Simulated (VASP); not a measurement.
# CaAuO2 (Cmcm) in VASP: single point with PBE

Aim: the single point of CaAuO2 with PBE.

Everything below comes from runs of VASP 6.6.1. Logs are shortened: lines on timing, memory, paths and dates and some standing lists are left out, and cuts for length are marked.

### 1 The cell of the first run

The structure is orthorhombic, space group Cmcm (No. 63). The conventional cell has a = 4.029 Å, b = 11.762 Å, c = 5.879 Å, α = 90.00°, β = 90.00°, γ = 90.00°. Within 3.5 Å of Ca (site symmetry m2m) lie 6 O at 2.63 to 2.71 Å and 2 Au at 2.85 Å. Within 2.5 Å of Au (site symmetry m2m) lie 4 O at 1.90 to 2.16 Å. Within 2.5 Å of O (site symmetry m) lie 2 Au at 1.90 to 2.16 Å.

### 2 Single point, PBE

Input file INCAR:

```
PREC = Accurate ; ENCUT = 520
EDIFF = 1E-7 ; ISMEAR = -1
SIGMA = 0.1 ; LREAL = F
LASPH = T ; NELM = 60
ALGO = Normal ; ISIF = 2
LWAVE = F ; LCHARG = T
GGA = PE ; LELF = T
LVHAR = T ; NBANDS = 43
```

Input file KPOINTS:

```
Automatic mesh
0
Gamma
  8 8 6
```

Input file POSCAR:

```
CaAuO2
1.0
    4.0287540000      0.0000000000      0.0000000000
    2.0143770000     -5.8808670000      0.0000000000
    0.0000000000      0.0000000000     -5.8793160000
Ca Au O
2 2 4
Direct
    0.3120000000      0.3760000000      0.7500000000
    0.6880000000      0.6240000000      0.2500000000
    0.9840000000      0.0320000000      0.7500000000
    0.0160000000      0.9680000000      0.2500000000
    0.1180000000      0.7640000000      0.0000000000
    0.8820000000      0.2360000000      0.5000000000
    0.8820000000      0.2360000000      0.0000000000
    0.1180000000      0.7640000000      0.5000000000
```

Potentials or basis: VASP PAW PBE potentials, release 64 (Ca_sv, Au, O).

The run is started by

```sh
$ cat potpaw_PBE.64/Ca_sv/POTCAR potpaw_PBE.64/Au/POTCAR potpaw_PBE.64/O/POTCAR > POTCAR
$ mpirun -np 1 vasp_std > vasp.out
```

OUTCAR:

```text
PREC = Accurate
   ENCUT = 520
   EDIFF = 1E-7
   ISMEAR = -1
   LREAL = F
   LASPH = T
   NELM = 60
   ISIF = 2
   GGA = PE

 ion  position               nearest neighbor table
   1  0.312  0.376  0.750-   3 2.85   3 2.85
   2  0.688  0.624  0.250-   4 2.85   4 2.85
   3  0.984  0.032  0.750-   6 1.90   7 1.90   5 2.16   8 2.16   1 2.85   1 2.85   4 2.96   4 2.96

   4  0.016  0.968  0.250-   5 1.90   8 1.90   7 2.16   6 2.16   2 2.85   2 2.85   3 2.96   3 2.96

   5  0.118  0.764  0.000-   4 1.90   3 2.16
   6  0.882  0.236  0.500-   3 1.90   4 2.16
   7  0.882  0.236  0.000-   3 1.90   4 2.16
   8  0.118  0.764  0.500-   4 1.90   3 2.16

  LATTYP: Found a base centered orthorhombic cell.
 ALAT       =     4.0287540000
 B/A-ratio  =     2.9194470548
 C/A-ratio  =     1.4593385449

  Lattice vectors:

 A1 = (   2.0143770000,   5.8808670000,   0.0000000000)
 A2 = (   2.0143770000,  -5.8808670000,   0.0000000000)
 A3 = (   0.0000000000,   0.0000000000,  -5.8793160000)

Analysis of symmetry for initial positions (statically):
=====================================================================
 Subroutine PRICEL returns:
 Original cell was already a primitive cell.

 Routine SETGRP: Setting up the symmetry group for a
 base centered orthorhombic supercell.

 Subroutine GETGRP returns: Found  8 space group operations
 (whereof  4 operations were pure point group operations)
 out of a pool of  8 trial point group operations.

The static configuration has the point symmetry C_2h.
 The point group associated with its full space group is D_2h.

Analysis of symmetry for dynamics (positions and initial velocities):
=====================================================================
 Subroutine PRICEL returns:
 Original cell was already a primitive cell.

 Routine SETGRP: Setting up the symmetry group for a
 base centered orthorhombic supercell.

 Subroutine GETGRP returns: Found  8 space group operations
 (whereof  4 operations were pure point group operations)
 out of a pool of  8 trial point group operations.

The dynamic configuration has the point symmetry C_2h.
 The point group associated with its full space group is D_2h.

[... 99 lines left out ...]
   NGXF,Y,Z  is equivalent  to a cutoff of  24.76, 25.67, 27.15 a.u.
 SYSTEM =  unknown system
   PREC   = accura    normal or accurate (medium, high low for compatibility)
   ISTART =      0    job   : 0-new  1-cont  2-samecut
   ICHARG =      2    charge: 1-file 2-atom 10-const
   ISPIN  =      1    spin polarized calculation?
   LNONCOLLINEAR =      F non collinear calculations
   LSORBIT =      F    spin-orbit coupling
   LASPH  =      T    aspherical Exc in radial PAW
   ENCUT  =  520.0 eV  38.22 Ry    6.18 a.u.   7.49 11.56 10.93*2*pi/ulx,y,z
   NELM   =     60;   NELMIN=  2; NELMDL= -5     # of ELM steps
   EDIFF  = 0.1E-06   stopping-criterion for ELM
   LREAL  =      F    real-space projection
   EDIFFG = 0.1E-05   stopping-criterion for IOM
   NSW    =      0    number of steps for IOM
   IBRION =     -1    ionic relax: 0-MD 1-quasi-New 2-CG
   NFREE  =      0    steps in history (QN), initial steepest desc. (CG)
   ISIF   =      2    stress and relaxation
   ISYM   =      2    0-nonsym 1-usesym 2-fastsym
   POTIM  = 0.5000    time-step for ionic-motion
   TEBEG  =    0.0;   TEEND  =   0.0 temperature during run
   PSTRESS=    0.0 pullay stress
   NELECT =      66.0000    total number of electrons
   NUPDOWN=      -1.0000    fix difference up-down
   EMIN   =  10.00;   EMAX   =-10.00  energy-range for DOS
   EFERMI =   0.00;   METHOD = LEGACY
   ISMEAR =    -1;   SIGMA  =   0.10  broadening in eV -4-tet -1-fermi 0-gaus
   EFERMI_NEDOS =   21; number of points for ismear=-14 and -15
   IALGO  =     38    algorithm
   IMIX   =      4    mixing-type and parameters
     AMIX     =   0.40;   BMIX     =  1.00
     AMIX_MAG =   1.60;   BMIX_MAG =  1.00
  volume/ion in A,a.u.               =      17.41       117.50
  Fermi-wavevector in a.u.,A,eV,Ry     =   1.276272  2.411804 22.162118  1.628870
  Thomas-Fermi vector in A             =   2.408937
   LORBIT       =      0    0 simple, 1 ext, 2 COOP (PROOUT), +10 PAW based schemes
   GGA     = PE    functional components
[... 5 lines left out ...]
 non-spin polarized calculation
  energy-cutoff  :      520.00
  volume of cell :      139.30
 maximum number of plane-waves:      3786
 NGX is ok and might be reduce to    30

 number of electron      66.0000007 magnetization

 Free energy of the ion-electron system (eV)
  ---------------------------------------------------
  ext. energy  EPLUGINS =         0.00000000
  ---------------------------------------------------
  free energy    TOTEN  =       -37.09545487 eV

  energy without entropy =      -36.96631177  energy(sigma->0) =      -37.03088332

 E-fermi :   5.1543     XC(G=0):  -9.5442

 val. band max:        5.1452139225   @ k =   0.5000   0.2500   0.3333
 cond. band min:       5.1603077702   @ k =   0.3750   0.1250   0.3333
 fundamental gap:      0.0150938477
 Fermi energy:         5.1543368551

 k-point     1 :       0.0000    0.0000    0.0000
  band No.  band energies     occupation
      1     -37.0593      2.00000
      2     -37.0473      2.00000
      3     -18.1539      2.00000
      4     -18.1338      2.00000
      5     -18.1010      2.00000
      6     -18.0695      2.00000
[... 1093 lines left out ...]
     42       8.4823      0.00000
     43       8.7409      0.00000

 [... further k-points ...]
[... 5 lines left out ...]
  --------------------------------------------------------------------------------------
  -------------------------------------------------------------------------------------
  Total       -2.9823488     12.3978014     25.1235997      0.0000000      0.0000000      0.0000000
  in kB      -34.3028425    142.5989559    288.9705178      0.0000000      0.0000000      0.0000000
  external PRESSURE =     132.4222104 kB  Pullay stress =       0.0000000 kB

 VOLUME and BASIS-vectors are now :
 -----------------------------------------------------------------------------
  energy-cutoff  :      520.00
  volume of cell :      139.30
      direct lattice vectors                 reciprocal lattice vectors
     4.028754000  0.000000000  0.000000000     0.248215701  0.085021477  0.000000000
     2.014377000 -5.880867000  0.000000000     0.000000000 -0.170042955  0.000000000
     0.000000000  0.000000000 -5.879316000     0.000000000  0.000000000 -0.170087813

 POSITION                                       TOTAL-FORCE (eV/Angst)
 -----------------------------------------------------------------------------------
      2.01438     -2.21121     -4.40949        -0.000000     -1.193378      0.000000
      4.02875     -3.66966     -1.46983         0.000000      1.193378      0.000000
      4.02875     -0.18819     -4.40949         0.000000      6.586264      0.000000
      2.01438     -5.69268     -1.46983        -0.000000     -6.586264      0.000000
      2.01438     -4.49298      0.00000         0.000000      4.135047      2.744773
      4.02875     -1.38788     -2.93966        -0.000000     -4.135047      2.744773
      4.02875     -1.38788      0.00000        -0.000000     -4.135047     -2.744773
      2.01438     -4.49298     -2.93966         0.000000      4.135047     -2.744773
 -----------------------------------------------------------------------------------
    total drift:                                0.000000     -0.000000      0.000000

  FREE ENERGIE OF THE ION-ELECTRON SYSTEM (eV)
  ---------------------------------------------------
  free  energy   TOTEN  =       -37.0954548691 eV

  energy  without entropy=      -36.9663117667  energy(sigma->0) =      -37.03088332
```

OSZICAR:

```text
N       E                     dE             d eps       ncg     rms          rms(c)
DAV:   1     0.603833138117E+03    0.60383E+03   -0.33826E+04  7224   0.149E+03
DAV:   2     0.108334733851E+02   -0.59300E+03   -0.56552E+03  8042   0.397E+02
DAV:   3    -0.442900685981E+02   -0.55124E+02   -0.54310E+02 10943   0.112E+02
DAV:   4    -0.462831969338E+02   -0.19931E+01   -0.19797E+01 10688   0.196E+01
DAV:   5    -0.463942505106E+02   -0.11105E+00   -0.11098E+00 11093   0.356E+00    0.388E+01
DAV:   6    -0.378084093968E+02    0.85858E+01   -0.67164E+01  9538   0.469E+01    0.328E+01
DAV:   7    -0.371075289358E+02    0.70088E+00   -0.72457E+00  8535   0.183E+01    0.186E+01
DAV:   8    -0.372299736929E+02   -0.12244E+00   -0.27807E+00  8866   0.811E+00    0.423E+00
DAV:   9    -0.370939494247E+02    0.13602E+00   -0.48143E-01 10255   0.375E+00    0.824E-01
DAV:  10    -0.370927919000E+02    0.11575E-02   -0.83234E-02  9824   0.137E+00    0.278E-01
DAV:  11    -0.370948107836E+02   -0.20189E-02   -0.40483E-03  9866   0.314E-01    0.108E-01
DAV:  12    -0.370953374716E+02   -0.52669E-03   -0.64049E-04  9144   0.122E-01    0.341E-02
DAV:  13    -0.370954321237E+02   -0.94652E-04   -0.13966E-04  9362   0.551E-02    0.251E-02
DAV:  14    -0.370954544280E+02   -0.22304E-04   -0.57509E-05  8240   0.315E-02    0.154E-02
DAV:  15    -0.370954549389E+02   -0.51085E-06   -0.36145E-06  9864   0.931E-03    0.408E-03
DAV:  16    -0.370954548383E+02    0.10063E-06   -0.78493E-07  7984   0.399E-03    0.765E-04
DAV:  17    -0.370954548691E+02   -0.30790E-07   -0.74902E-08  6266   0.166E-03
   1 F= -.37095455E+02 E0= -.37030883E+02  d E =-.129143E+00
```

Wall time 15 min (1 thread of Intel Xeon 8481C, shared host); peak memory 0.55 GiB.

What came out:

```
Free energy            : -37.0955 eV
Pressure               : 13.2 GPa
Largest force          : 6.586 eV/Å
Band gap on the k mesh : zero (bands 33 and 34 overlap by 1.25 eV)
```

Forces in eV/Å, atoms in the order of the input:
```
Ca   0.000 -1.193  0.000
Ca   0.000  1.193  0.000
Au   0.000  6.586  0.000
Au   0.000 -6.586  0.000
O    0.000  4.135  2.745
O    0.000 -4.135  2.745
O    0.000 -4.135 -2.745
O    0.000  4.135 -2.745
```

Stress tensor (GPa, compression positive):
```
-3.43  0.00  0.00
 0.00 14.26  0.00
 0.00  0.00 28.90
```

Caveat: the stress differs along the axes, from -3 to 29 GPa; spin-orbit coupling is left out, which moves the levels of the heavy elements; forces of over 1 eV/Å act on the atoms, so gaps and moduli don't describe the material at rest.
